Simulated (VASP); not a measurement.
A run of VASP 6.6.1 is set up as follows.

The input INCAR:

```
SYSTEM = Li2O
PREC     = Accurate       ! precision mode
ENCUT    = 750            ! plane-wave cutoff, eV
EDIFF    = 1E-6           ! SCF threshold, eV
ISMEAR   = 0              ! smearing method
SIGMA    = 0.05           ! smearing width, eV
LREAL    = .False.        ! projectors in reciprocal space
LASPH    = .True.         ! aspherical terms in the spheres
NELM     = 120            ! most SCF steps
ALGO     = Normal         ! electronic algorithm
ISIF     = 2              ! what is computed and relaxed
LWAVE    = .False.        ! write WAVECAR
LCHARG   = .False.        ! write CHGCAR
GGA      = PE             ! functional
NBANDS   = 13             ! bands
GGA_COMPAT= .False.
```

The input KPOINTS:

```
Automatic mesh
0
Gamma
  10 10 10
  0 0 0
```

File POSCAR:

```
Li2O
1.0
    0.0000000000      2.5089177980      1.9569558824
    2.5089177980      0.0000000000      1.9569558824
    2.5089177980      2.5089177980      0.0000000000
Li O
2 1
Direct
    0.2500000000      0.2500000000      0.2500000000
    0.7500000000      0.7500000000      0.7500000000
    0.0000000000      0.0000000000      0.0000000000
```

Potentials or basis: VASP PAW PBE potentials, release 64 (Li_sv, O).

Launch:

```bash
$ cat potpaw_PBE.64/Li_sv/POTCAR potpaw_PBE.64/O/POTCAR > POTCAR
$ mpirun -np 1 vasp_std > vasp.out
```

**Question.** What does it give for the band gap on the k mesh?

**Answer.** 4.52 eV (least direct gap 4.97 eV).

**Question.** What does it give for the pressure?

**Answer.** -0.6 GPa.

Stress tensor (GPa, compression positive):
```
-14.33   0.00   0.00
  0.00 -14.33   0.00
  0.00   0.00  26.98
```

Caveat: the stress differs along the axes, from -14 to 27 GPa. A k mesh can miss the band edges.

Cost: the PBE single point behind this (3 atoms in its input) took 65 s of wall time on one MPI rank of Intel Xeon 8259CL. The host was shared, so the time is rough.
